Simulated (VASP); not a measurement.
A run of VASP 6.6.1 is set up as follows.

INCAR

```
PREC = Accurate
ENCUT = 600
EDIFF = 1E-6
ISMEAR = 0
SIGMA = 0.05
LREAL = False
LASPH = True
NELM = 120
ALGO = Normal
ISIF = 2
LWAVE = False
LCHARG = False
GGA = CA
NBANDS = 11
GGA_COMPAT = False
```

The input KPOINTS:

```
regular mesh
0
Gamma
  12 12 12
```

File POSCAR:

```
C
1.0
    1.2587270051      0.7267263753      3.2633355684
   -1.2587270051      0.7267263753      3.2633355684
    0.0000000000     -1.4534527505      3.2633355684
C
2
Direct
    0.1640000000      0.1640000000      0.1640000000
    0.8360000000      0.8360000000      0.8360000000
```

Potentials or basis: VASP PAW LDA potentials, release 64 (C).

Command:

```console
$ cat potpaw_LDA.64/C/POTCAR > POTCAR
$ mpirun -np 1 vasp_std > vasp.out
```

(1) What does it give for the largest force?

(2) What does it give for the pressure?

## Answers

(1) 0.852 eV/Å.

(2) -22.5 GPa.

Caveat: the cell differs from its parent crystal (strain +0.025 along x and y, -0.025 along z); the stress differs along the axes, from -34 to -0 GPa.

Time and hardware: the LDA single point behind this (2 atoms in its input) took 98 s of wall time on one MPI rank of Intel Xeon (Emerald Rapids). The host was shared with other jobs, which can slow a run.
